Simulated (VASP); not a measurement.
# MgCdTe2 (an interface model) in VASP: single point with r2SCAN

Aim: the single point of MgCdTe2 (an interface model) with r2SCAN.

All numbers are computed with VASP 6.6.1; they aren't measurements. Logs are shortened: lines on timing, memory, paths and dates and some standing lists are left out, and cuts for length are marked.

**1. The cell of the first run**

The cell holds layers of an interface, 16 atoms: a = 4.589 Å, b = 6.489 Å, c = 18.200 Å, α = 90.00°, β = 90.00°, γ = 90.00°.

**2. Single point, r2SCAN**

POSCAR reads:

```
MgCdTe2
1.0
    3.2446380000     -3.2446380000      0.0000000000
    0.0000000000      0.0000000000      6.4892770000
  -12.8692710000    -12.8692710000      0.0000000000
Mg Cd Te
4 4 8
Direct
    0.0000000000      0.9985050000      0.5031540000
    0.0000000000      0.9979940000      0.7511150000
    0.5000000000      0.4985330000      0.8753590000
    0.5000000000      0.4977850000      0.6272370000
    0.0000000000      0.9999260000      0.0001980000
    0.0000000000      0.9999320000      0.2522420000
    0.5000000000      0.4996900000      0.3782540000
    0.5000000000      0.5003130000      0.1261620000
    0.0000000000      0.2532020000      0.8746260000
    0.0000000000      0.2488290000      0.3785890000
    0.0000000000      0.2516650000      0.6271300000
    0.0000000000      0.2499710000      0.1262180000
    0.5000000000      0.7515000000      0.7512290000
    0.5000000000      0.7496440000      0.2522750000
    0.5000000000      0.7531510000      0.5038210000
    0.5000000000      0.7493590000      0.9997960000
```

INCAR.step1 reads:

```
  ALGO = Normal
  EDIFF = 1E-5
  ENCUT = 580
  GGA = PE
  GGA_COMPAT = False
  ISMEAR = -1
  LASPH = True
  LCHARG = False
  LREAL = False
  LWAVE = True
  NBANDS = 66
  NELM = 120
  PREC = Accurate
  SIGMA = 0.05
```

INCAR.step2 reads:

```
  ALGO = Normal
  EDIFF = 1E-6
  ENCUT = 580
  GGA_COMPAT = False
  ISIF = 2
  ISMEAR = -1
  ISTART = 1
  LASPH = True
  LCHARG = True
  LELF = True
  LMIXTAU = True
  LREAL = False
  LVHAR = True
  LWAVE = False
  METAGGA = R2SCAN
  NBANDS = 66
  NELM = 120
  PREC = Accurate
  SIGMA = 0.05
```

KPOINTS reads:

```
k-points
0
Gamma
  4 3 1
```

Potentials or basis: VASP PAW PBE potentials, release 64 (Mg, Cd, Te).

On the command line:

```sh
$ cat potpaw_PBE.64/Mg/POTCAR potpaw_PBE.64/Cd/POTCAR potpaw_PBE.64/Te/POTCAR > POTCAR
$ cp INCAR.step1 INCAR
$ mpirun -np 1 vasp_std > vasp.out
$ cp INCAR.step2 INCAR
$ mpirun -np 1 vasp_std > vasp.out
```

OUTCAR:

```text
EDIFF = 1E-6
   ENCUT = 580
   ISIF = 2
   ISMEAR = -1
   ISTART = 1
   LASPH = True
   LREAL = False
   METAGGA = R2SCAN
   NELM = 120
   PREC = Accurate

 ion  position               nearest neighbor table
   1  0.000  0.999  0.503-  10 2.79  11 2.79  15 2.79  15 2.79
   2  0.000  0.998  0.751-   9 2.79  11 2.79  13 2.80  13 2.80
   3  0.500  0.499  0.875-  16 2.79  13 2.79   9 2.79   9 2.79
   4  0.500  0.498  0.627-  15 2.79  13 2.79  11 2.80  11 2.80
   5  0.000  1.000  0.000-  12 2.81  16 2.81  16 2.81   9 2.82
   6  0.000  1.000  0.252-  12 2.81  10 2.81  14 2.81  14 2.81
[... 8 lines left out ...]
  15  0.500  0.753  0.504-   4 2.79   1 2.79   1 2.79   7 2.82
  16  0.500  0.749  1.000-   3 2.79   8 2.81   5 2.81   5 2.81

  LATTYP: Found a simple orthorhombic cell.
 ALAT       =     4.5886110646
 B/A-ratio  =     1.4142137803
 C/A-ratio  =     3.9663195093

  Lattice vectors:

 A1 = (   3.2446380000,  -3.2446380000,   0.0000000000)
 A2 = (   0.0000000000,   0.0000000000,   6.4892770000)
 A3 = ( -12.8692710000, -12.8692710000,   0.0000000000)

Analysis of symmetry for initial positions (statically):
=====================================================================
 Subroutine PRICEL returns:
 Original cell was already a primitive cell.

 Routine SETGRP: Setting up the symmetry group for a
 simple orthorhombic supercell.

 Subroutine GETGRP returns: Found  2 space group operations
 (whereof  2 operations were pure point group operations)
 out of a pool of  8 trial point group operations.

The static configuration has the point symmetry C_1h.

Analysis of symmetry for dynamics (positions and initial velocities):
=====================================================================
 Subroutine PRICEL returns:
 Original cell was already a primitive cell.

 Routine SETGRP: Setting up the symmetry group for a
 simple orthorhombic supercell.

 Subroutine GETGRP returns: Found  2 space group operations
 (whereof  2 operations were pure point group operations)
 out of a pool of  8 trial point group operations.

The dynamic configuration has the point symmetry C_1h.

 Subroutine INISYM returns: Found  2 space group operations
 (whereof  2 operations are pure point group operations),
 and found     1 'primitive' translations

----------------------------------------------------------------------------------------

                                     Primitive cell

  volume of cell :     541.9341

  direct lattice vectors                    reciprocal lattice vectors
     3.244638000 -3.244638000  0.000000000     0.154100396 -0.154100396  0.000000000
     0.000000000  0.000000000  6.489277000     0.000000000  0.000000000  0.154100372
   -12.869271000-12.869271000  0.000000000    -0.038852240 -0.038852240  0.000000000

  length of vectors
     4.588611065  6.489277000 18.199897586     0.217930870  0.154100372  0.054945364

  position of ions in fractional coordinates (direct lattice)
     0.000000000  0.998505000  0.503154000
     0.000000000  0.997994000  0.751115000
     0.500000000  0.498533000  0.875359000
     0.500000000  0.497785000  0.627237000
     0.000000000  0.999926000  0.000198000
     0.000000000  0.999932000  0.252242000
[... 8 lines left out ...]
     0.500000000  0.753151000  0.503821000
     0.500000000  0.749359000  0.999796000

  ion indices of the primitive-cell ions
   primitive index   ion index
                 1           1
                 2           2
                 3           3
                 4           4
                 5           5
                 6           6
[... 8 lines left out ...]
                15          15
                16          16

----------------------------------------------------------------------------------------

 KPOINTS: k-points

Automatic generation of k-mesh.
 Grid dimensions read from file:
 generate k-points for:    4    3    1

 Generating k-lattice:

  Cartesian coordinates                     Fractional coordinates (reciprocal lattice)
     0.038525099 -0.038525099  0.000000000     0.250000000  0.000000000  0.000000000
     0.000000000  0.000000000  0.051366791     0.000000000  0.333333333  0.000000000
    -0.038852240 -0.038852240  0.000000000     0.000000000  0.000000000  1.000000000

  Length of vectors
     0.054482717  0.051366791  0.054945364

  Shift w.r.t. Gamma in fractional coordinates (k-lattice)
     0.000000000  0.000000000  0.000000000

 Subroutine IBZKPT returns following result:
 ===========================================

 Found      6 irreducible k-points:

 Following reciprocal coordinates:
            Coordinates               Weight
  0.000000  0.000000  0.000000      1.000000
  0.250000  0.000000  0.000000      2.000000
  0.500000  0.000000  0.000000      1.000000
  0.000000  0.333333  0.000000      2.000000
  0.250000  0.333333  0.000000      4.000000
  0.500000  0.333333  0.000000      2.000000
   k-points           NKPTS =      6   k-points in BZ     NKDIM =      6   number of bands    NBANDS=     66
   number of dos      NEDOS =    301   number of ions     NIONS =     16
   total plane-waves  NPLWV = 279936
   dimension x,y,z NGX =    36 NGY =   54 NGZ =  144
   dimension x,y,z NGXF=    72 NGYF=  108 NGZF=  288
   ions per type =               4   4   8
   NGX,Y,Z   is equivalent  to a cutoff of  13.04, 13.83, 13.15 a.u.
   NGXF,Y,Z  is equivalent  to a cutoff of  26.09, 27.67, 26.31 a.u.
 SYSTEM =  unknown system
   PREC   = accura    normal or accurate (medium, high low for compatibility)
   ISTART =      1    job   : 0-new  1-cont  2-samecut
   ICHARG =      0    charge: 1-file 2-atom 10-const
   ISPIN  =      1    spin polarized calculation?
   LNONCOLLINEAR =      F non collinear calculations
   LSORBIT =      F    spin-orbit coupling
   LASPH  =      T    aspherical Exc in radial PAW
   ENCUT  =  580.0 eV  42.63 Ry    6.53 a.u.   9.01 12.74 35.74*2*pi/ulx,y,z
   NELM   =    120;   NELMIN=  2; NELMDL=  0     # of ELM steps
   EDIFF  = 0.1E-05   stopping-criterion for ELM
   LREAL  =      F    real-space projection
   EDIFFG = 0.1E-04   stopping-criterion for IOM
   NSW    =      0    number of steps for IOM
   IBRION =     -1    ionic relax: 0-MD 1-quasi-New 2-CG
   NFREE  =      0    steps in history (QN), initial steepest desc. (CG)
   ISIF   =      2    stress and relaxation
   ISYM   =      2    0-nonsym 1-usesym 2-fastsym
   POTIM  = 0.5000    time-step for ionic-motion
   TEBEG  =    0.0;   TEEND  =   0.0 temperature during run
   PSTRESS=    0.0 pullay stress
   NELECT =     104.0000    total number of electrons
   NUPDOWN=      -1.0000    fix difference up-down
   EMIN   =  10.00;   EMAX   =-10.00  energy-range for DOS
   EFERMI =   0.00;   METHOD = LEGACY
   ISMEAR =    -1;   SIGMA  =   0.05  broadening in eV -4-tet -1-fermi 0-gaus
   EFERMI_NEDOS =   21; number of points for ismear=-14 and -15
   IALGO  =     38    algorithm
   IMIX   =      4    mixing-type and parameters
     AMIX     =   0.40;   BMIX     =  1.00
     AMIX_MAG =   1.60;   BMIX_MAG =  1.00
  volume/ion in A,a.u.               =      33.87       228.57
  Fermi-wavevector in a.u.,A,eV,Ry     =   0.944286  1.784443 12.132002  0.891677
  Thomas-Fermi vector in A             =   2.072076
   LORBIT       =      0    0 simple, 1 ext, 2 COOP (PROOUT), +10 PAW based schemes
   METAGGA = R2SCAN    functional components
   LHFCALC =     F    Hartree Fock is set to
   AEXX    =    0.0000 exact exchange contribution
   IVDW    =     0    specifies the selected vdW correction
   LEPSILON=     F    determine dielectric tensor
   LRPA    =     F    only Hartree local field effects (RPA)
 non-spin polarized calculation
  energy-cutoff  :      580.00
  volume of cell :      541.93
 maximum number of plane-waves:     17228
   NGX = 19   NGY = 25   NGZ = 71

 number of electron     103.9999979 magnetization

 Free energy of the ion-electron system (eV)
  ---------------------------------------------------
  ext. energy  EPLUGINS =         0.00000000
  ---------------------------------------------------
  free energy    TOTEN  =      -313.14201513 eV

  energy without entropy =     -313.14201513  energy(sigma->0) =     -313.14201513

 E-fermi :   3.0055     XC(G=0):  -8.6484

 val. band max:        2.0933552151   @ k =   0.0000   0.0000   0.0000
 cond. band min:       3.9111960287   @ k =   0.0000   0.0000   0.0000
 fundamental gap:      1.8178408135
 Fermi energy:         3.0055172307

 k-point     1 :       0.0000    0.0000    0.0000
  band No.  band energies     occupation
      1      -9.2093      2.00000
      2      -9.0073      2.00000
      3      -8.9474      2.00000
      4      -8.7759      2.00000
      5      -8.7068      2.00000
      6      -8.5643      2.00000
[... 56 lines left out ...]
     63       7.1404      0.00000
     64       7.2042      0.00000

 k-point     2 :       0.2500    0.0000    0.0000
  band No.  band energies     occupation
      1      -9.0650      2.00000
      2      -8.8869      2.00000
      3      -8.8082      2.00000
      4      -8.7510      2.00000
      5      -8.6281      2.00000
      6      -8.4939      2.00000
[... 56 lines left out ...]
     63       6.7334      0.00000
     64       6.8282      0.00000

 k-point     3 :       0.5000    0.0000    0.0000
  band No.  band energies     occupation
      1      -8.8415      2.00000
      2      -8.8384      2.00000
      3      -8.7066      2.00000
      4      -8.7045      2.00000
      5      -8.4381      2.00000
      6      -8.4372      2.00000
[... 56 lines left out ...]
     63       6.3050      0.00000
     64       6.3058      0.00000

 k-point     4 :       0.0000    0.3333    0.0000
  band No.  band energies     occupation
      1      -9.0827      2.00000
      2      -8.9275      2.00000
      3      -8.8520      2.00000
      4      -8.8423      2.00000
      5      -8.6947      2.00000
      6      -8.5904      2.00000
[... 56 lines left out ...]
     63       7.2379      0.00000
     64       7.2641      0.00000

 k-point     5 :       0.2500    0.3333    0.0000
  band No.  band energies     occupation
      1      -8.9793      2.00000
      2      -8.8564      2.00000
      3      -8.7863      2.00000
      4      -8.7676      2.00000
      5      -8.5910      2.00000
      6      -8.5039      2.00000
[... 56 lines left out ...]
     63       7.1062      0.00000
     64       7.3007      0.00000

 k-point     6 :       0.5000    0.3333    0.0000
  band No.  band energies     occupation
      1      -8.8405      2.00000
      2      -8.8374      2.00000
      3      -8.7065      2.00000
      4      -8.7043      2.00000
      5      -8.4311      2.00000
      6      -8.4302      2.00000
[... 56 lines left out ...]
     63       7.3991      0.00000
     64       7.3999      0.00000
 [bands above 64 left out]

------------------------ aborting loop because EDIFF is reached ----------------------------------------

  FORCE on cell =-STRESS in cart. coord.  units (eV):
  Direction    XX          YY          ZZ          XY          YZ          ZX
  --------------------------------------------------------------------------------------
  -------------------------------------------------------------------------------------
  Total        3.0980279      3.0980279      2.2706441      0.4992524     -0.0033394     -0.0033391
  in kB        9.1590283      9.1590283      6.7129458      1.4759927     -0.0098727     -0.0098718
  external PRESSURE =       8.3436675 kB  Pullay stress =       0.0000000 kB

 VOLUME and BASIS-vectors are now :
 -----------------------------------------------------------------------------
  energy-cutoff  :      580.00
  volume of cell :      541.93
      direct lattice vectors                 reciprocal lattice vectors
     3.244638000 -3.244638000  0.000000000     0.154100396 -0.154100396  0.000000000
     0.000000000  0.000000000  6.489277000     0.000000000  0.000000000  0.154100372
   -12.869271000-12.869271000  0.000000000    -0.038852240 -0.038852240  0.000000000

 POSITION                                       TOTAL-FORCE (eV/Angst)
 -----------------------------------------------------------------------------------
     -6.47523     -6.47523      6.47958         0.008057      0.008057      0.000732
     -9.66630     -9.66630      6.47626        -0.003007     -0.003007      0.001641
     -9.64291    -12.88755      3.23512        -0.003494     -0.003494      0.004862
     -6.44976     -9.69440      3.23026         0.000469      0.000469      0.009648
     -0.00255     -0.00255      6.48880        -0.004895     -0.004895      0.007287
     -3.24617     -3.24617      6.48884         0.002657      0.002657      0.005323
[... 8 lines left out ...]
     -4.86149     -8.10613      4.88741        -0.073486     -0.073486      0.079028
    -11.24433    -14.48896      4.86280         0.073577      0.073577     -0.097091
 -----------------------------------------------------------------------------------
    total drift:                               -0.000041     -0.000041     -0.001048

  FREE ENERGIE OF THE ION-ELECTRON SYSTEM (eV)
  ---------------------------------------------------
  free  energy   TOTEN  =      -313.1420151316 eV

  energy  without entropy=     -313.1420151274  energy(sigma->0) =     -313.14201513
```

Wall time 28 min (1 thread of Intel Xeon 8259CL, shared host); peak memory 0.79 GiB.

Results:

- Free energy: -313.1420 eV
- Pressure: 0.8 GPa
- Largest force: 0.142 eV/Å
- Band gap on the k mesh: 1.82 eV

Forces on the atoms (eV/Å):
```
Mg   0.008  0.008  0.001
Mg  -0.003 -0.003  0.002
Mg  -0.003 -0.003  0.005
Mg   0.000  0.000  0.010
Cd  -0.005 -0.005  0.007
Cd   0.003  0.003  0.005
Cd   0.001  0.001  0.000
Cd   0.001  0.001  0.002
Te   0.077  0.077  0.081
Te  -0.078 -0.078 -0.086
Te   0.001  0.001 -0.005
Te  -0.003 -0.003 -0.005
Te  -0.004 -0.004  0.000
Te   0.005  0.005  0.002
Te  -0.073 -0.073  0.079
Te   0.074  0.074 -0.097
```

Caveat: the PAW data sets were made with another functional, which shifts forces and pressure a little; spin-orbit coupling is left out, which moves the levels of the heavy elements.
